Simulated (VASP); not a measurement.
A run of VASP 6.6.1 is set up as follows.

INCAR

```
SYSTEM = CaH
  PREC = Accurate
  ENCUT = 520
  EDIFF = 1E-7
  ISMEAR = 0
  SIGMA = 0.1
  LREAL = .FALSE.
  LASPH = .TRUE.
  NELM = 60
  ALGO = Normal
  ISIF = 2
  LWAVE = .FALSE.
  LCHARG = .FALSE.
  GGA = PE
  NBANDS = 19
```

KPOINTS

```
regular mesh
0
G
  6 6 4
  0 0 0
```

The input POSCAR:

```
CaH
1.0
    3.7188759900      0.0000000000      0.0000000000
   -1.8594380000      3.2206410800      0.0000000000
    0.0000000000      0.0000000000      4.6989756000
Ca H
2 2
Direct
    0.3333333300      0.6666666700      0.2500000000
    0.6666666700      0.3333333300      0.7500000000
    0.0000000000      0.0000000000      0.0000000000
    0.0000000000      0.0000000000      0.5000000000
```

Potentials or basis: VASP PAW PBE potentials, release 64 (Ca_sv, H).

Launch:

```bash
$ cat potpaw_PBE.64/Ca_sv/POTCAR potpaw_PBE.64/H/POTCAR > POTCAR
$ mpirun -np 1 vasp_std > vasp.out
```

(1) Predict the band gap on the k mesh.

(2) Predict the pressure.

## Answers

(1) zero (bands 11 and 12 overlap by 2.42 eV).

(2) 8.8 GPa.

Caveat: the stress differs along the axes, from 4 to 18 GPa.

The PBE single point behind this (4 atoms in its input) took 70 s of wall time on one MPI rank of AMD EPYC 7R13. The host was shared with other jobs.
